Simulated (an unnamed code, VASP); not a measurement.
## Two plane-wave programs on Lu3AlAs4

```
Al As Lu
1.0
     5.56406    0.00000    0.00000
     0.00000    5.56406    0.00000
     0.00000    0.00000    5.56406
Al As Lu
1 4 3
Cartesian
  0.0000 0.0000 0.0000
  2.7820 2.7820 2.7820
  0.0000 0.0000 2.7820
  0.0000 2.7820 0.0000
  2.7820 0.0000 0.0000
  2.7820 2.7820 0.0000
  2.7820 0.0000 2.7820
  0.0000 2.7820 2.7820
```

Alike in both runs: task single point; functional r2SCAN; k mesh 4 × 4 × 4; occupations fermi-dirac, width 0.02 eV; no spin polarisation.

|  | VASP | unnamed code |
| --- | --- | --- |
| version | VASP 6.6.1 | unnamed code |
| potentials or method | VASP PAW PBE potentials, release 64 (Al, As, Lu) | plane waves, PAW |
| plane-wave cutoff (eV) | 520 | 500 |
| valence electrons in the cell | 98 | 138 |

```tsv
	VASP	unnamed code	unnamed code less VASP
pressure (GPa)	2.9	2.5	-0.34
```

VASP's potentials were made for PBE, not for r2SCAN. VASP's potentials hold 98 valence electrons a cell and the unnamed code's 138, so a difference there can come from the potentials and not from the codes.

Neither program's run includes spin-orbit coupling.

How long it took:

|  | VASP | unnamed code |
| --- | --- | --- |
| wall time | not given | 15 s |
| run on | 1 core | 2 threads |
| processor | AMD EPYC 7R43 (Zen 3) | Arm Neoverse V1 |
| launch command | `mpirun -np 1 vasp_std > vasp.out` | `dft run input.yaml --threads 2 --pin off --max-ram 3686MiB --backend cpu --events-out ev --progress --plain --runs-dir out` |

Each run was timed once on a shared host, so it is rough. A run may also have computed things that aren't shown. The unnamed code was a development build.
